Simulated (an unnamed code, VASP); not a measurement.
**AlRu in VASP and in the unnamed code**

```
Al Ru
1.0
     2.97330    0.00000    0.00000
     0.00000    2.97330    0.00000
     0.00000    0.00000    2.97330
Al Ru
1 1
Direct
  0.00000 0.00000 0.00000
  0.50000 0.50000 0.50000
```

Alike in both runs: functional PBE; dispersion D3(BJ); k mesh 14 × 14 × 14; occupations gaussian, width 0.1 eV; no spin polarisation.

The unnamed code relaxed the structure, and its values are those at the end. VASP's run is a single point on that final structure, the one shown.

```csv
,VASP,unnamed code
version,VASP 6.6.1,unnamed code
potentials or method,"VASP PAW PBE potentials, release 64 (Al, Ru_pv)","scalar-relativistic, plane waves, PAW"
plane-wave cutoff (eV),500,420
valence electrons in the cell,17,19
```

|  | VASP | unnamed code | unnamed code less VASP |
| --- | --- | --- | --- |
| gap on the k mesh at the Fermi level (eV) | none | none | - |
| pressure (GPa) | 0.0 | 0.0 | -0.04 |

A gap of «none» marks a metal or a gap that the smearing closes. VASP's potentials hold 17 valence electrons a cell and the unnamed code's 19, so a difference there can come from the potentials and not from the codes.

Time and hardware:

- unnamed code: 2.3 s of wall time on 2 threads of an AMD EPYC 9R45 (Zen 5), started by `dft run input.yaml --threads 2 --pin off --max-ram 5120MiB --backend cpu --events-out ev --progress --plain --runs-dir out`.

Each time is that of a single run on a host shared with other jobs, which can slow it. The unnamed code's time covers its whole relaxation, of 4 steps. The unnamed code was a development build. These times show the scale of the cost.
